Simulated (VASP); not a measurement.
# Mg2ZnTeS2 (P4/mmm) in VASP: notebook

The runs below take Mg2ZnTeS2 through single point, relaxation of cell and atoms, with PBE.

Everything below comes from runs of VASP 6.6.1. Logs are shortened: lines on timing, memory, paths and dates and some standing lists are left out, and cuts for length are marked.

## 1. The cell of the first run

Symmetry: P4/mmm, No. 123, tetragonal system. Conventional cell: a = 4.650 Å, b = 4.650 Å, c = 6.368 Å, α = 90.00°, β = 90.00°, γ = 90.00°. Within 3.8 Å of Mg (site symmetry 4mm) lie 4 S at 2.75 Å and 2 Mg at 2.94 to 3.43 Å and 4 Zn at 3.60 Å and 4 Te at 3.71 Å. Zn (site symmetry 4/mmm) has 4 S at 2.33 Å and 2 Te at 3.18 Å within 3.2 Å. Within 4.2 Å of Te (site symmetry 4/mmm) lie 2 Zn at 3.18 Å and 8 Mg at 3.71 Å and 8 S at 3.94 Å. S (site symmetry mmm) has 2 Zn at 2.33 Å and 4 Mg at 2.75 Å within 3.1 Å.

The cell was generated, and may not be a known phase.

## 2. Single point, PBE

INCAR reads:

```
SYSTEM = Mg2ZnTeS2
ALGO     = Normal         ! electronic algorithm
EDIFF    = 1E-6           ! SCF threshold, eV
ENCUT    = 600            ! plane-wave cutoff, eV
GGA      = PE             ! functional
GGA_COMPAT= .FALSE.      
ISIF     = 2              ! what is computed and relaxed
ISMEAR   = 0              ! smearing method
LASPH    = .TRUE.         ! aspherical terms in the spheres
LCHARG   = .TRUE.         ! write CHGCAR
LELF     = .TRUE.         ! ELF
LREAL    = .FALSE.        ! projectors in reciprocal space
LVHAR    = .TRUE.       
LWAVE    = .FALSE.        ! write WAVECAR
NBANDS   = 26             ! bands
NELM     = 120            ! most SCF steps
PREC     = Accurate       ! precision mode
SIGMA    = 0.15           ! smearing width, eV
```

KPOINTS reads:

```
k-points
0
G
  3 3 2
  0 0 0
```

POSCAR reads:

```
Mg2ZnTeS2
1.0
    4.6501097612      0.0000000000      0.0000000000
    0.0000000000      4.6501097612      0.0000000000
    0.0000000000      0.0000000000      6.3683953856
Mg Zn Te S
2 1 1 2
Direct
    0.5000000000      0.5000000000      0.2310929367
    0.5000000000      0.5000000000      0.7689070633
    0.0000000000      0.0000000000      0.0000000000
    0.0000000000      0.0000000000      0.5000000000
    0.0000000000      0.5000000000      0.0000000000
    0.5000000000      0.0000000000      0.0000000000
```

Potentials or basis: VASP PAW PBE potentials, release 64 (Mg, Zn, Te, S).

Launch:

```console
$ cat potpaw_PBE.64/Mg/POTCAR potpaw_PBE.64/Zn/POTCAR potpaw_PBE.64/Te/POTCAR potpaw_PBE.64/S/POTCAR > POTCAR
$ mpirun -np 1 vasp_std > vasp.out
```

OUTCAR:

```text
SYSTEM = Mg2ZnTeS2
   EDIFF = 1E-6
   ENCUT = 600
   GGA = PE
   ISIF = 2
   ISMEAR = 0
   LASPH = .TRUE.
   LREAL = .FALSE.
   NELM = 120
   PREC = Accurate

 ion  position               nearest neighbor table
   1  0.500  0.500  0.231-   5 2.75   6 2.75   6 2.75   5 2.75   2 2.94   2 3.43
   2  0.500  0.500  0.769-   5 2.75   6 2.75   6 2.75   5 2.75   1 2.94   1 3.43
   3  0.000  0.000  0.000-   5 2.33   6 2.33   5 2.33   6 2.33   4 3.18   4 3.18
   4  0.000  0.000  0.500-   3 3.18   3 3.18
   5  0.000  0.500  0.000-   3 2.33   3 2.33   1 2.75   2 2.75   1 2.75   2 2.75
   6  0.500  0.000  0.000-   3 2.33   3 2.33   1 2.75   1 2.75   2 2.75   2 2.75

  LATTYP: Found a simple tetragonal cell.
 ALAT       =     4.6501097612
 C/A-ratio  =     1.3695150680

  Lattice vectors:

 A1 = (   4.6501097612,   0.0000000000,   0.0000000000)
 A2 = (   0.0000000000,   4.6501097612,   0.0000000000)
 A3 = (   0.0000000000,   0.0000000000,   6.3683953856)

Analysis of symmetry for initial positions (statically):
=====================================================================
 Subroutine PRICEL returns:
 Original cell was already a primitive cell.

 Routine SETGRP: Setting up the symmetry group for a
 simple tetragonal supercell.

 Subroutine GETGRP returns: Found 16 space group operations
 (whereof 16 operations were pure point group operations)
 out of a pool of 16 trial point group operations.

The static configuration has the point symmetry D_4h.

Analysis of symmetry for dynamics (positions and initial velocities):
=====================================================================
 Subroutine PRICEL returns:
 Original cell was already a primitive cell.

 Routine SETGRP: Setting up the symmetry group for a
 simple tetragonal supercell.

 Subroutine GETGRP returns: Found 16 space group operations
 (whereof 16 operations were pure point group operations)
 out of a pool of 16 trial point group operations.

The dynamic configuration has the point symmetry D_4h.

 Subroutine INISYM returns: Found 16 space group operations
 (whereof 16 operations are pure point group operations),
 and found     1 'primitive' translations

----------------------------------------------------------------------------------------
[... 81 lines left out ...]
   NELM   =    120;   NELMIN=  2; NELMDL= -5     # of ELM steps
   EDIFF  = 0.1E-05   stopping-criterion for ELM
   LREAL  =      F    real-space projection
   EDIFFG = 0.1E-04   stopping-criterion for IOM
   NSW    =      0    number of steps for IOM
   IBRION =     -1    ionic relax: 0-MD 1-quasi-New 2-CG
   NFREE  =      0    steps in history (QN), initial steepest desc. (CG)
   ISIF   =      2    stress and relaxation
   ISYM   =      2    0-nonsym 1-usesym 2-fastsym
   POTIM  = 0.5000    time-step for ionic-motion
   TEBEG  =    0.0;   TEEND  =   0.0 temperature during run
   PSTRESS=    0.0 pullay stress
   NELECT =      34.0000    total number of electrons
   NUPDOWN=      -1.0000    fix difference up-down
   EMIN   =  10.00;   EMAX   =-10.00  energy-range for DOS
   EFERMI =   0.00;   METHOD = LEGACY
   ISMEAR =     0;   SIGMA  =   0.15  broadening in eV -4-tet -1-fermi 0-gaus
   EFERMI_NEDOS =   21; number of points for ismear=-14 and -15
   IALGO  =     38    algorithm
   IMIX   =      4    mixing-type and parameters
     AMIX     =   0.40;   BMIX     =  1.00
     AMIX_MAG =   1.60;   BMIX_MAG =  1.00
  volume/ion in A,a.u.               =      22.95       154.88
  Fermi-wavevector in a.u.,A,eV,Ry     =   1.027028  1.940802 14.351245  1.054787
  Thomas-Fermi vector in A             =   2.160952
   LORBIT       =      0    0 simple, 1 ext, 2 COOP (PROOUT), +10 PAW based schemes
   GGA     = PE    functional components
   LHFCALC =     F    Hartree Fock is set to
   AEXX    =    0.0000 exact exchange contribution
   IVDW    =     0    specifies the selected vdW correction
   LEPSILON=     F    determine dielectric tensor
   LRPA    =     F    only Hartree local field effects (RPA)
 non-spin polarized calculation
 Gauss-broadening in eV      SIGMA  =   0.15
  energy-cutoff  :      600.00
  volume of cell :      137.71
 maximum number of plane-waves:      4610
 NGX is ok and might be reduce to    40

 number of electron      34.0000017 magnetization

 Free energy of the ion-electron system (eV)
  ---------------------------------------------------
  ext. energy  EPLUGINS =         0.00000000
  ---------------------------------------------------
  free energy    TOTEN  =       -17.96579794 eV

  energy without entropy =      -17.93684333  energy(sigma->0) =      -17.95132064

 E-fermi :   3.5031     XC(G=0):  -9.1511

 val. band max:        3.3853691375   @ k =   0.0000   0.0000   0.5000
 cond. band min:       3.6046566482   @ k =   0.0000   0.0000   0.0000
 fundamental gap:      0.2192875107
 Fermi energy:         3.5030781543

 k-point     1 :       0.0000    0.0000    0.0000
  band No.  band energies     occupation
      1     -10.1858      2.00000
      2      -8.2730      2.00000
      3      -6.2559      2.00000
      4      -3.0552      2.00000
      5      -3.0137      2.00000
      6      -3.0137      2.00000
[... 163 lines left out ...]
     25       9.7678      0.00000
     26       9.8345      0.00000

------------------------ aborting loop because EDIFF is reached ----------------------------------------

  FORCE on cell =-STRESS in cart. coord.  units (eV):
  Direction    XX          YY          ZZ          XY          YZ          ZX
  --------------------------------------------------------------------------------------
  -------------------------------------------------------------------------------------
  Total        0.0154174      0.0154174      0.3492113      0.0000000      0.0000000     -0.0000000
  in kB        0.1793769      0.1793769      4.0629585      0.0000000      0.0000000     -0.0000000
  external PRESSURE =       1.4739041 kB  Pullay stress =       0.0000000 kB

 VOLUME and BASIS-vectors are now :
 -----------------------------------------------------------------------------
  energy-cutoff  :      600.00
  volume of cell :      137.71
      direct lattice vectors                 reciprocal lattice vectors
     4.650109761  0.000000000  0.000000000     0.215048687  0.000000000  0.000000000
     0.000000000  4.650109761  0.000000000     0.000000000  0.215048687  0.000000000
     0.000000000  0.000000000  6.368395386     0.000000000  0.000000000  0.157025426

 POSITION                                       TOTAL-FORCE (eV/Angst)
 -----------------------------------------------------------------------------------
      2.32505      2.32505      1.47169         0.000000     -0.000000      0.005080
      2.32505      2.32505      4.89670        -0.000000      0.000000     -0.005080
      0.00000      0.00000      0.00000         0.000000     -0.000000      0.000000
      0.00000      0.00000      3.18420         0.000000     -0.000000      0.000000
      0.00000      2.32505      0.00000         0.000000     -0.000000      0.000000
      2.32505      0.00000      0.00000         0.000000     -0.000000      0.000000
 -----------------------------------------------------------------------------------
    total drift:                               -0.000000      0.000000     -0.000000

  FREE ENERGIE OF THE ION-ELECTRON SYSTEM (eV)
  ---------------------------------------------------
  free  energy   TOTEN  =       -17.9657979417 eV

  energy  without entropy=      -17.9368433336  energy(sigma->0) =      -17.95132064
```

OSZICAR:

```text
N       E                     dE             d eps       ncg     rms          rms(c)
DAV:   1     0.211675965810E+03    0.21168E+03   -0.15066E+04   312   0.135E+03
DAV:   2     0.596880835717E+01   -0.20571E+03   -0.19076E+03   338   0.270E+02
DAV:   3    -0.189111896526E+02   -0.24880E+02   -0.23712E+02   384   0.895E+01
DAV:   4    -0.197523841092E+02   -0.84119E+00   -0.83054E+00   384   0.170E+01
DAV:   5    -0.197667015025E+02   -0.14317E-01   -0.14314E-01   422   0.239E+00    0.110E+01
DAV:   6    -0.181317273757E+02    0.16350E+01   -0.23497E+00   430   0.302E+01    0.843E+00
DAV:   7    -0.180037772488E+02    0.12795E+00   -0.17980E+00   370   0.676E+00    0.346E+00
DAV:   8    -0.179755972883E+02    0.28180E-01   -0.14199E-01   358   0.234E+00    0.159E+00
DAV:   9    -0.179669088765E+02    0.86884E-02   -0.30859E-02   350   0.155E+00    0.297E-01
DAV:  10    -0.179657638209E+02    0.11451E-02   -0.60101E-03   412   0.706E-01    0.167E-01
DAV:  11    -0.179657937001E+02   -0.29879E-04   -0.78644E-04   330   0.153E-01    0.140E-01
DAV:  12    -0.179658047719E+02   -0.11072E-04   -0.23156E-04   362   0.170E-01    0.268E-02
DAV:  13    -0.179657976160E+02    0.71559E-05   -0.27862E-05   388   0.999E-02    0.137E-02
DAV:  14    -0.179657979417E+02   -0.32563E-06   -0.48012E-06   328   0.123E-02
   1 F= -.17965798E+02 E0= -.17951321E+02  d E =-.289546E-01
```

stdout:

```text
POSCAR found type information on POSCAR MgZnTeS
 POSCAR found :  4 types and       6 ions
 scaLAPACK will be used
 LDA part: xc-table for (Slater+PW92), standard interpolation
 POSCAR, INCAR and KPOINTS ok, starting setup
 FFT: planning ... GRIDC
 FFT: planning ... GRID_SOFT
 FFT: planning ... GRID
 WAVECAR not read
 entering main loop
```

Run time: 43 s. Hardware: 1 thread of Intel Xeon 8481C, shared host; peak memory 0.29 GiB.

What came out:

```yaml
Free_energy: -17.9658 eV
Pressure: 0.1 GPa
Largest_force: 0.005 eV/Å
Band_gap_on_the_k_mesh: 0.01 eV (least direct gap 0.48 eV)
```

Forces in eV/Å, atoms in the order of the input:
```
Mg   0.000  0.000  0.005
Mg   0.000  0.000 -0.005
Zn   0.000  0.000  0.000
Te   0.000  0.000  0.000
S    0.000  0.000  0.000
S    0.000  0.000  0.000
```

Stress tensor (GPa, compression positive):
```
0.02 0.00 0.00
0.00 0.02 0.00
0.00 0.00 0.41
```

Levels at points of the mesh, in eV from the valence-band top:
```tsv
k point	band 13	band 14	band 15	band 16	band 17	band 18	band 19	band 20	band 21	band 22
(0.00, 0.00, 0.00)	-1.24	-1.24	-1.03	-0.25	-0.25	0.23	0.71	2.59	4.25	4.25
(0.00, 0.00, 0.50)	-1.55	-1.23	-1.23	-0.53	-0.53	0.01	0.47	3.12	5.31	5.33
```

Caveat: the k points lie up to 0.49 Å⁻¹ apart; the smearing spreads over this small gap; semilocal functionals underestimate gaps, and a narrow one can read as zero; spin-orbit coupling is left out, which moves the levels of the heavy elements. A k mesh can miss the band edges.

## 3. Relaxation of cell and atoms, PBE

This run uses another cell than the first one, of 19.16 Å³/atom.

INCAR reads:

```
SYSTEM = Mg2ZnTeS2
  ALGO = Normal
  EDIFF = 1E-7
  EDIFFG = -0.08
  ENCUT = 600
  GGA = PE
  GGA_COMPAT = .False.
  IBRION = 2
  ISIF = 3
  ISMEAR = 0
  LASPH = .True.
  LCHARG = .False.
  LREAL = .False.
  LWAVE = .False.
  NELM = 120
  NELMIN = 4
  NSW = 36
  PREC = Accurate
  SIGMA = 0.15
```

KPOINTS reads:

```
k-points
0
Gamma
  3 3 2
  0 0 0
```

POSCAR reads:

```
Mg2ZnTeS2
1.0
    4.4742190300      0.0000000000      0.0000000000
    0.0000000000      4.4742190300      0.0000000000
    0.0000000000      0.0000000000      5.7434661000
Mg Zn Te S
2 1 1 2
Direct
    0.5000000000      0.5000000000      0.2788000100
    0.5000000000      0.5000000000      0.7211999900
    0.0000000000      0.0000000000      0.0000000000
    0.0000000000      0.0000000000      0.5000000000
    0.0000000000      0.5000000000      0.0000000000
    0.5000000000      0.0000000000      0.0000000000
```

Potentials or basis: VASP PAW PBE potentials, release 64 (Mg, Zn, Te, S).

Launch:

```console
$ cat potpaw_PBE.64/Mg/POTCAR potpaw_PBE.64/Zn/POTCAR potpaw_PBE.64/Te/POTCAR potpaw_PBE.64/S/POTCAR > POTCAR
$ mpirun -np 1 vasp_std > vasp.out
```

OUTCAR:

```text
SYSTEM = Mg2ZnTeS2
   EDIFF = 1E-7
   EDIFFG = -0.08
   ENCUT = 600
   GGA = PE
   IBRION = 2
   ISIF = 3
   ISMEAR = 0
   LASPH = .True.
   LREAL = .False.
   NELM = 120
   NELMIN = 4
   NSW = 36
   PREC = Accurate

 ion  position               nearest neighbor table
   1  0.500  0.500  0.279-   2 2.54   5 2.75   6 2.75   6 2.75   5 2.75   2 3.20   4 3.41   4 3.41
                             4 3.41   4 3.41
   2  0.500  0.500  0.721-   1 2.54   5 2.75   6 2.75   6 2.75   5 2.75   1 3.20   4 3.41   4 3.41
                             4 3.41   4 3.41
   3  0.000  0.000  0.000-   5 2.24   6 2.24   5 2.24   6 2.24   4 2.87   4 2.87
   4  0.000  0.000  0.500-   3 2.87   3 2.87   1 3.41   2 3.41   1 3.41   2 3.41   1 3.41   2 3.41
                             1 3.41   2 3.41
   5  0.000  0.500  0.000-   3 2.24   3 2.24   1 2.75   2 2.75   1 2.75   2 2.75
   6  0.500  0.000  0.000-   3 2.24   3 2.24   1 2.75   1 2.75   2 2.75   2 2.75

  LATTYP: Found a simple tetragonal cell.
 ALAT       =     4.4742190300
 C/A-ratio  =     1.2836801376

  Lattice vectors:
[... 176 lines left out ...]
 fundamental gap:      0.2348579632
 Fermi energy:         5.0683152166

 k-point     1 :       0.0000    0.0000    0.0000
  band No.  band energies     occupation
      1      -9.3258      2.00000
      2      -7.0129      2.00000
      3      -5.2937      2.00000
      4      -2.0990      2.00000
      5      -1.9892      2.00000
      6      -1.9892      2.00000
[... 372 lines left out ...]
--------------------------------------- Ionic step        7  -------------------------------------------

 number of electron      33.9999994 magnetization

 Free energy of the ion-electron system (eV)
  ---------------------------------------------------
  ext. energy  EPLUGINS =         0.00000000
  ---------------------------------------------------
  free energy    TOTEN  =       -17.96347901 eV

  energy without entropy =      -17.93307068  energy(sigma->0) =      -17.94827484

 E-fermi :   3.4397     XC(G=0):  -9.1134

 val. band max:        3.3196483094   @ k =   0.3333   0.0000   0.0000
 cond. band min:       3.5212212161   @ k =   0.0000   0.0000   0.0000
 fundamental gap:      0.2015729067
 Fermi energy:         3.4397333382

 k-point     1 :       0.0000    0.0000    0.0000
  band No.  band energies     occupation
      1     -10.2471      2.00000
      2      -8.3376      2.00000
      3      -6.3030      2.00000
      4      -3.1326      2.00000
      5      -3.0920      2.00000
      6      -3.0920      2.00000
[... 166 lines left out ...]
  FREE ENERGIE OF THE ION-ELECTRON SYSTEM (eV)
  ---------------------------------------------------
  free  energy   TOTEN  =       -17.9634790139 eV

  energy  without entropy=      -17.9330706750  energy(sigma->0) =      -17.94827484

 reached required accuracy - stopping structural energy minimisation
```

Wall time 2.4 min (1 thread of Intel Xeon (Emerald Rapids), shared host); peak memory 0.26 GiB.

Results:

```
Free energy                           : -17.9635 eV
Relaxed volume                        : 23.16 Å³/atom
Relaxed cell                          : a = 4.647 Å, b = 4.647 Å, c = 6.434 Å, α = 90.00°, β = 90.00°, γ = 90.00°
Space group after relaxing (to 0.1 Å) : P4/mmm (No. 123)
Energy gained by relaxing             : 170.8 meV/atom
Ionic steps                           : 7
Pressure after relaxing               : -0.2 GPa
Largest force after relaxing          : 0.049 eV/Å
Band gap on the k mesh                : zero (bands 17 and 18 overlap by 0.02 eV)
```

Forces on the atoms (eV/Å):
```
Mg   0.000  0.000 -0.049
Mg   0.000  0.000  0.049
Zn   0.000  0.000  0.000
Te   0.000  0.000  0.000
S    0.000  0.000  0.000
S    0.000  0.000  0.000
```

The path:
```csv
step,energy change (eV),largest force (eV/Å),pressure (GPa),volume (Å³)
1,0.0000,1.8717,10.27,114.98
2,-0.8077,0.9606,-1.18,136.62
3,-0.8086,0.9473,-1.42,137.39
4,-0.9232,0.6361,-0.21,135.45
5,-0.9693,0.3457,1.49,133.21
6,-1.0182,0.1573,0.36,136.98
7,-1.0251,0.0494,-0.16,138.93
```

Final structure:
```
Mg Zn Te S
1.0
     4.64683    0.00000    0.00000
     0.00000    4.64683    0.00000
     0.00000    0.00000    6.43411
Mg Zn Te S
2 1 1 2
Direct
  0.50000 0.50000 0.23119
  0.50000 0.50000 0.76881
  0.00000 0.00000 0.00000
  0.00000 0.00000 0.50000
  0.00000 0.50000 0.00000
  0.50000 0.00000 0.00000
```

Caveat: the k points lie up to 0.49 Å⁻¹ apart in the final cell; the volume moved by over 15 % at a fixed basis, so the end points are rough; semilocal functionals underestimate gaps, and a narrow one can read as zero; spin-orbit coupling is left out, which moves the levels of the heavy elements; the relaxation stopped at a loose force limit of 0.08 eV/Å, so its end isn't a converged minimum.

The gap in the log of VASP goes by the Fermi energy; the results here count the filled bands.